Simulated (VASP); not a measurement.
Wanted: the native input for a VASP 6.6.1 run.

```
Task                   : single point
Functional             : PBEsol
Potentials or basis    : VASP PAW PBE potentials, release 64 (C, H)
Cutoff                 : 520 eV
k mesh                 : 6 × 6 × 1
Occupations            : fermi-dirac, width 0.05 eV
Spin                   : no spin polarisation
Dipole correction      : no
Further INCAR settings : ALGO = Normal; EDIFF = 1e-07; NBANDS = 38
```

The structure of HC6 lies in POSCAR:

```
HC6
1.0
    1.7769010000     -1.7769010000      0.0000000000
    0.0000000000      1.7769010000     -1.7769010000
   15.1680840000     15.1680840000     15.1680840000
C H
12 2
Direct
    0.9981660000      0.0001350000      0.7039380000
    0.9984660000      0.0012470000      0.4704490000
    0.9978310000      0.0019490000      0.2956010000
    0.9981070000      0.0012980000      0.5290400000
    0.3311590000      0.6685840000      0.3140290000
    0.3312990000      0.6677130000      0.5485380000
    0.3312170000      0.6686980000      0.3728840000
    0.3316140000      0.6676580000      0.6071530000
    0.6647090000      0.3352580000      0.3923570000
    0.6649290000      0.3341260000      0.6266150000
    0.6653130000      0.3349650000      0.4509530000
    0.6648440000      0.3334410000      0.6854870000
    0.9983380000      0.0000620000      0.7463450000
    0.9986290000      0.0029060000      0.2531890000
```

The input as run:

INCAR

```
  PREC = Accurate
  ENCUT = 520
  EDIFF = 1E-7
  ISMEAR = -1
  SIGMA = 0.05
  LREAL = F
  LASPH = T
  NELM = 60
  ALGO = Normal
  ISIF = 2
  LWAVE = F
  LCHARG = F
  GGA = PS
  NBANDS = 38
```

KPOINTS

```
Automatic mesh
0
Gamma
  6 6 1
```

Potentials or basis: VASP PAW PBE potentials, release 64 (C, H).

Run with:

```bash
$ cat potpaw_PBE.64/C/POTCAR potpaw_PBE.64/H/POTCAR > POTCAR
$ mpirun -np 1 vasp_std > vasp.out
```

Results of the run:

| Item | Value |
| --- | --- |
| Largest force | 0.034 eV/Å |
| Band gap on the k mesh | 2.77 eV |

Caveat: the k points lie up to 0.48 Å⁻¹ apart; there is no dipole correction, which matters where the two faces differ; the PAW data sets were made with another functional, which shifts forces and pressure a little.

It took 3.4 min on 1 thread of Intel(R) Xeon(R) Platinum 8259CL CPU @ 2.50GHz (Skylake/Cascade Lake) (shared host), peak memory 0.28 GiB.
